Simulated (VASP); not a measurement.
Input of a VASP 6.6.1 run:

Contents of INCAR:

```
PREC = Accurate
ENCUT = 520
EDIFF = 1E-6
ISMEAR = -1
SIGMA = 0.05
LREAL = False
LASPH = True
NELM = 60
ALGO = Normal
ISIF = 2
LWAVE = False
LCHARG = False
GGA = PS
NBANDS = 36
```

File KPOINTS:

```
Automatic mesh
0
Gamma
  7 7 3
```

File POSCAR:

```
HgTe
1.0
    4.7467437706      0.0000000000      0.0000000000
   -2.3733718853      4.1108006906      0.0000000000
    0.0000000000      0.0000000000     10.6276167879
Hg Te
3 3
Direct
    0.6838584700      0.0000000000      0.3333333333
    0.0000000000      0.6838584700      0.6666666667
    0.3161415300      0.3161415300      0.0000000000
    0.5144290500      0.0000000000      0.8333333333
    0.0000000000      0.5144290500      0.1666666667
    0.4855709500      0.4855709500      0.5000000000
```

Potentials or basis: VASP PAW PBE potentials, release 64 (Hg, Te).

The run is started by

```console
$ cat potpaw_PBE.64/Hg/POTCAR potpaw_PBE.64/Te/POTCAR > POTCAR
$ mpirun -np 1 vasp_std > vasp.out
```

(1) Predict the pressure.

(2) What does it give for the band gap on the k mesh?

(3) What does it give for the largest force?

Results:

(1) -3.5 GPa.

(2) 0.54 eV, indirect (least direct gap 0.68 eV).

(3) 0.318 eV/Å.

Caveat: the PAW data sets were made with another functional, which shifts forces and pressure a little; spin-orbit coupling is left out, which moves the levels of the heavy elements.

The PBEsol single point behind this (6 atoms in its input) took 4.3 min on one MPI rank of AMD EPYC 7R13. The host was shared, so the time is rough.
